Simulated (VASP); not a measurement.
# BeSO3 (R-3) in VASP: density of states with PBE

Aim: the density of states of BeSO3 with PBE.

Program: VASP 6.6.1. These are calculated values, not measurements. Logs are shortened: lines on timing, memory, paths and dates and some standing lists are left out, and cuts for length are marked.

### 1 The cell of the first run

Symmetry: R-3, No. 148, trigonal system. Conventional cell: a = 4.855 Å, b = 4.855 Å, c = 13.942 Å, α = 90.00°, β = 90.00°, γ = 120.00°. S (site symmetry 3) has 6 O at 1.83 to 1.86 Å within 2.4 Å. O (site symmetry 1) has 2 S at 1.83 to 1.86 Å and 2 Be at 2.09 to 2.15 Å and 1 O at 2.38 Å within 2.4 Å. Be (site symmetry 3) has 6 O at 2.09 to 2.15 Å and 1 S at 2.76 Å within 2.8 Å.

### 2 Density of states, PBE

POSCAR reads:

```
BeSO3
1.0
    2.4272950000      4.2041920000      0.0000000000
   -2.4272950000      4.2041920000      0.0000000000
    0.0000000000     -2.8027940000      4.6474630000
S O Be
2 6 2
Direct
    0.3428000000      0.3428000000      0.0284000000
    0.6572000000      0.6572000000      0.9716000000
    0.5368000000      0.9430000000      0.7767000000
    0.2969000000      0.5368000000      0.7767000000
    0.9430000000      0.2969000000      0.7767000000
    0.4632000000      0.0570000000      0.2233000000
    0.7031000000      0.4632000000      0.2233000000
    0.0570000000      0.7031000000      0.2233000000
    0.1446000000      0.1446000000      0.4338000000
    0.8554000000      0.8554000000      0.5662000000
```

INCAR.step1 reads:

```
ALGO     = Normal         # electronic algorithm
EDIFF    = 1E-6           # SCF threshold, eV
ENCUT    = 520            # plane-wave cutoff, eV
GGA      = PE             # functional
GGA_COMPAT= F            
ISIF     = 2              # what is computed and relaxed
ISMEAR   = -1             # smearing method
LASPH    = T              # aspherical terms in the spheres
LCHARG   = T              # write CHGCAR
LORBIT   = 11             # projections on sites
LREAL    = F              # projectors in reciprocal space
LWAVE    = F              # write WAVECAR
NBANDS   = 37             # bands
NEDOS    = 2001           # points of the DOS
NELM     = 120            # most SCF steps
PREC     = Accurate       # precision mode
SIGMA    = 0.0261         # smearing width, eV
```

KPOINTS.step1 reads:

```
k-points
0
Gamma
  6 6 6
```

INCAR.step2 reads:

```
ALGO     = Normal         # electronic algorithm
EDIFF    = 1E-6           # SCF threshold, eV
ENCUT    = 520            # plane-wave cutoff, eV
GGA      = PE             # functional
GGA_COMPAT= F            
ICHARG   = 11             # starting density
ISIF     = 2              # what is computed and relaxed
ISMEAR   = -5             # smearing method
LASPH    = T              # aspherical terms in the spheres
LCHARG   = F              # write CHGCAR
LORBIT   = 10             # projections on sites
LREAL    = F              # projectors in reciprocal space
LWAVE    = F              # write WAVECAR
NBANDS   = 37             # bands
NEDOS    = 2001           # points of the DOS
NELM     = 120            # most SCF steps
PREC     = Accurate       # precision mode
SIGMA    = 0.0261         # smearing width, eV
```

KPOINTS.step2 reads:

```
k-points
0
Gamma
  9 9 9
```

Potentials or basis: VASP PAW PBE potentials, release 64 (S, O, Be).

Started as:

```bash
$ cat potpaw_PBE.64/S/POTCAR potpaw_PBE.64/O/POTCAR potpaw_PBE.64/Be/POTCAR > POTCAR
$ cp INCAR.step1 INCAR
$ cp KPOINTS.step1 KPOINTS
$ mpirun -np 1 vasp_std > vasp.out
$ cp INCAR.step2 INCAR
$ cp KPOINTS.step2 KPOINTS
$ mpirun -np 1 vasp_std > vasp.out
```

OUTCAR:

```text
EDIFF = 1E-6
   ENCUT = 520
   GGA = PE
   ICHARG = 11
   ISIF = 2
   ISMEAR = -5
   LASPH = T
   LORBIT = 10
   LREAL = F
   NELM = 120
   PREC = Accurate

 ion  position               nearest neighbor table
   1  0.343  0.343  0.028-   7 1.83   6 1.83   8 1.83   4 1.86   5 1.86   3 1.86
   2  0.657  0.657  0.972-   4 1.83   3 1.83   5 1.83   7 1.86   8 1.86   6 1.86
   3  0.537  0.943  0.777-   2 1.83   1 1.86  10 2.09   9 2.15
   4  0.297  0.537  0.777-   2 1.83   1 1.86  10 2.09   9 2.15
   5  0.943  0.297  0.777-   2 1.83   1 1.86  10 2.09   9 2.15
   6  0.463  0.057  0.223-   1 1.83   2 1.86   9 2.09  10 2.15
   7  0.703  0.463  0.223-   1 1.83   2 1.86   9 2.09  10 2.15
   8  0.057  0.703  0.223-   1 1.83   2 1.86   9 2.09  10 2.15
   9  0.145  0.145  0.434-   6 2.09   8 2.09   7 2.09   4 2.15   5 2.15   3 2.15
  10  0.855  0.855  0.566-   3 2.09   5 2.09   4 2.09   7 2.15   8 2.15   6 2.15

  LATTYP: Found a trigonal (rhomboedric) cell.
 ALAT       =     5.4272082794
 COS(alpha) =     0.5999427542

  Lattice vectors:

 A1 = (   2.4272950000,   1.4013980000,   4.6474630000)
 A2 = (  -2.4272950000,   1.4013980000,   4.6474630000)
 A3 = (   0.0000000000,  -2.8027940000,   4.6474630000)

Analysis of symmetry for initial positions (statically):
=====================================================================
 Subroutine PRICEL returns:
 Original cell was already a primitive cell.

 Routine SETGRP: Setting up the symmetry group for a
 trigonal (rhombohedral) supercell.

 Subroutine GETGRP returns: Found  6 space group operations
 (whereof  6 operations were pure point group operations)
 out of a pool of 12 trial point group operations.

The static configuration has the point symmetry S_6 .

Analysis of symmetry for dynamics (positions and initial velocities):
=====================================================================
 Subroutine PRICEL returns:
 Original cell was already a primitive cell.

 Routine SETGRP: Setting up the symmetry group for a
 trigonal (rhombohedral) supercell.

 Subroutine GETGRP returns: Found  6 space group operations
 (whereof  6 operations were pure point group operations)
 out of a pool of 12 trial point group operations.

The dynamic configuration has the point symmetry S_6 .

 Subroutine INISYM returns: Found  6 space group operations
 (whereof  6 operations are pure point group operations),
 and found     1 'primitive' translations

----------------------------------------------------------------------------------------

                                     Primitive cell

  volume of cell :      94.8530

  direct lattice vectors                    reciprocal lattice vectors
     2.427295000  4.204192000  0.000000000     0.205990619  0.118928917  0.071723703
    -2.427295000  4.204192000  0.000000000    -0.205990619  0.118928917  0.071723703
     0.000000000 -2.802794000  4.647463000     0.000000000  0.000000000  0.215171159

  length of vectors
     4.854584574  4.854584574  5.427206145     0.248436132  0.248436132  0.215171159

  position of ions in fractional coordinates (direct lattice)
     0.342800000  0.342800000  0.028400000
     0.657200000  0.657200000  0.971600000
     0.536800000  0.943000000  0.776700000
     0.296900000  0.536800000  0.776700000
     0.943000000  0.296900000  0.776700000
     0.463200000  0.057000000  0.223300000
     0.703100000  0.463200000  0.223300000
     0.057000000  0.703100000  0.223300000
     0.144600000  0.144600000  0.433800000
     0.855400000  0.855400000  0.566200000

  ion indices of the primitive-cell ions
   primitive index   ion index
                 1           1
                 2           2
                 3           3
                 4           4
                 5           5
                 6           6
                 7           7
                 8           8
                 9           9
                10          10

----------------------------------------------------------------------------------------

 KPOINTS: k-points

Automatic generation of k-mesh.
 Grid dimensions read from file:
 generate k-points for:    9    9    9

 Generating k-lattice:

  Cartesian coordinates                     Fractional coordinates (reciprocal lattice)
     0.022887847  0.013214324  0.007969300     0.111111111 -0.000000000  0.000000000
    -0.022887847  0.013214324  0.007969300    -0.000000000  0.111111111  0.000000000
     0.000000000  0.000000000  0.023907907     0.000000000  0.000000000  0.111111111

  Length of vectors
     0.027604015  0.027604015  0.023907907

  Shift w.r.t. Gamma in fractional coordinates (k-lattice)
     0.000000000  0.000000000  0.000000000

 TETIRR: Found    711 inequivalent tetrahedra from     4374

 Subroutine IBZKPT returns following result:
 ===========================================

 Found    125 irreducible k-points:

 Following reciprocal coordinates:
            Coordinates               Weight
  0.000000  0.000000  0.000000      1.000000
  0.111111  0.000000  0.000000      6.000000
  0.222222 -0.000000  0.000000      6.000000
  0.333333  0.000000 -0.000000      6.000000
  0.444444 -0.000000  0.000000      6.000000
  0.111111  0.111111  0.000000      6.000000
[... 16 lines left out ...]
  0.444444  0.222222  0.000000      6.000000
 -0.222222  0.222222 -0.222222      6.000000
 [... further k-points ...]
   k-points           NKPTS =    125   k-points in BZ     NKDIM =    125   number of bands    NBANDS=     37
   number of dos      NEDOS =   2001   number of ions     NIONS =     10
   total plane-waves  NPLWV =  51840
   dimension x,y,z NGX =    36 NGY =   36 NGZ =   40
   dimension x,y,z NGXF=    72 NGYF=   72 NGZF=   80
   ions per type =               2   6   2
   NGX,Y,Z   is equivalent  to a cutoff of  12.33, 12.33, 12.25 a.u.
   NGXF,Y,Z  is equivalent  to a cutoff of  24.66, 24.66, 24.51 a.u.
 SYSTEM =  unknown system
   PREC   = accura    normal or accurate (medium, high low for compatibility)
   ISTART =      0    job   : 0-new  1-cont  2-samecut
   ICHARG =     11    charge: 1-file 2-atom 10-const
   ISPIN  =      1    spin polarized calculation?
   LNONCOLLINEAR =      F non collinear calculations
   LSORBIT =      F    spin-orbit coupling
   LASPH  =      T    aspherical Exc in radial PAW
   ENCUT  =  520.0 eV  38.22 Ry    6.18 a.u.   9.03  9.03 10.09*2*pi/ulx,y,z
   NELM   =    120;   NELMIN=  2; NELMDL=  0     # of ELM steps
   EDIFF  = 0.1E-05   stopping-criterion for ELM
   LREAL  =      F    real-space projection
   EDIFFG = 0.1E-04   stopping-criterion for IOM
   NSW    =      0    number of steps for IOM
   IBRION =     -1    ionic relax: 0-MD 1-quasi-New 2-CG
   NFREE  =      0    steps in history (QN), initial steepest desc. (CG)
   ISIF   =      2    stress and relaxation
   ISYM   =      2    0-nonsym 1-usesym 2-fastsym
   POTIM  = 0.5000    time-step for ionic-motion
   TEBEG  =    0.0;   TEEND  =   0.0 temperature during run
   PSTRESS=    0.0 pullay stress
   NELECT =      52.0000    total number of electrons
   NUPDOWN=      -1.0000    fix difference up-down
   EMIN   =  10.00;   EMAX   =-10.00  energy-range for DOS
   EFERMI =   0.00;   METHOD = LEGACY
   ISMEAR =    -5;   SIGMA  =   0.03  broadening in eV -4-tet -1-fermi 0-gaus
   EFERMI_NEDOS =   21; number of points for ismear=-14 and -15
   IALGO  =     38    algorithm
   IMIX   =      4    mixing-type and parameters
     AMIX     =   0.40;   BMIX     =  1.00
     AMIX_MAG =   1.60;   BMIX_MAG =  1.00
  volume/ion in A,a.u.               =       9.49        64.01
  Fermi-wavevector in a.u.,A,eV,Ry     =   1.339858  2.531965 24.425461  1.795221
  Thomas-Fermi vector in A             =   2.468217
   LORBIT       =     10    0 simple, 1 ext, 2 COOP (PROOUT), +10 PAW based schemes
   GGA     = PE    functional components
   LHFCALC =     F    Hartree Fock is set to
   AEXX    =    0.0000 exact exchange contribution
   IVDW    =     0    specifies the selected vdW correction
   LEPSILON=     F    determine dielectric tensor
   LRPA    =     F    only Hartree local field effects (RPA)
 non-spin polarized calculation
 Fermi weights with tetrahedron method with Bloechl corrections
  energy-cutoff  :      520.00
  volume of cell :       94.85
 maximum number of plane-waves:      2585

 number of electron      52.0000007 magnetization

 Free energy of the ion-electron system (eV)
  ---------------------------------------------------
  ext. energy  EPLUGINS =         0.00000000
  ---------------------------------------------------
  free energy    TOTEN  =       -49.55871694 eV

  energy without entropy =      -49.55871694  energy(sigma->0) =      -49.55871694

 E-fermi :   6.7637     XC(G=0): -10.8843

 val. band max:        6.7498794128   @ k =  -0.4444   0.3333   0.0000
 cond. band min:       8.0445559308   @ k =   0.0000   0.0000   0.4444
 fundamental gap:      1.2946765180
 Fermi energy:         6.7636798650

 k-point     1 :       0.0000    0.0000    0.0000
  band No.  band energies     occupation
      1     -17.3717      2.00000
      2     -13.8187      2.00000
      3     -13.7725      2.00000
      4     -13.7725      2.00000
      5     -12.6080      2.00000
      6     -12.6079      2.00000
[... 29 lines left out ...]
     36      13.6944      0.00000
     37      13.7193      0.00000
[... 918 lines left out ...]
     36      13.0972      0.00000
     37      13.9355      0.00000

 [... further k-points ...]
[... 5 lines left out ...]
  --------------------------------------------------------------------------------------
  -------------------------------------------------------------------------------------
  Total        6.7220309      6.7220109      3.5795372      0.0000002      0.0000005     -0.0000000
  in kB      113.5429177    113.5425793     60.4625447      0.0000033      0.0000087     -0.0000000
  external PRESSURE =      95.8493472 kB  Pullay stress =       0.0000000 kB

 VOLUME and BASIS-vectors are now :
 -----------------------------------------------------------------------------
  energy-cutoff  :      520.00
  volume of cell :       94.85
      direct lattice vectors                 reciprocal lattice vectors
     2.427295000  4.204192000  0.000000000     0.205990619  0.118928917  0.071723703
    -2.427295000  4.204192000  0.000000000    -0.205990619  0.118928917  0.071723703
     0.000000000 -2.802794000  4.647463000     0.000000000  0.000000000  0.215171159

 POSITION                                       TOTAL-FORCE (eV/Angst)
 -----------------------------------------------------------------------------------
      0.00000      2.80279      0.13199         0.000000     -0.000000     -0.008580
      0.00000      2.80280      4.51548         0.000000      0.000000      0.008580
     -0.98597      4.04443      3.60968         0.890032      2.663105     -3.750137
     -0.58231      1.32810      3.60968        -2.751336     -0.560764     -3.750137
      1.56828      3.03585      3.60968         1.861304     -2.102343     -3.750137
      0.98597      1.56116      1.03778        -0.890032     -2.663105      3.750137
      0.58231      4.27749      1.03778         2.751336      0.560764      3.750137
     -1.56828      2.56974      1.03778        -1.861304      2.102343      3.750137
      0.00000      0.00000      2.01607         0.000000     -0.000000     -0.191432
      0.00000      5.60559      2.63139         0.000000      0.000000      0.191432
 -----------------------------------------------------------------------------------
    total drift:                               -0.000000      0.000000     -0.000000

  FREE ENERGIE OF THE ION-ELECTRON SYSTEM (eV)
  ---------------------------------------------------
  free  energy   TOTEN  =       -49.5587169375 eV

  energy  without entropy=      -49.5587169375  energy(sigma->0) =      -49.55871694

 total charge

# of ion       s       p       d       tot
------------------------------------------
    1        1.624   1.631   0.000   3.255
    2        1.624   1.631   0.000   3.255
    3        1.581   3.432   0.000   5.013
    4        1.581   3.432   0.000   5.013
    5        1.581   3.432   0.000   5.013
    6        1.581   3.432   0.000   5.013
    7        1.581   3.432   0.000   5.013
    8        1.581   3.432   0.000   5.013
    9        0.240   0.318   0.000   0.557
   10        0.240   0.318   0.000   0.557
--------------------------------------------------
tot         13.210  24.489   0.000  37.699
```

Wall time 8.7 min (1 thread of AMD EPYC 7R13, shared host); peak memory 0.41 GiB.

What came out:

```yaml
Valence_electrons_inside_the_program's_atomic_spheres: S 3.25; O 5.01; Be 0.56
```

Levels at points of the mesh, in eV from the valence-band top:
```
           k point  band 23  band 24  band 25  band 26  band 27  band 28  band 29  band 30
(0.00, 0.00, 0.00)    -3.64    -3.64    -2.46    -0.10     1.48     3.24     3.24     3.25
```
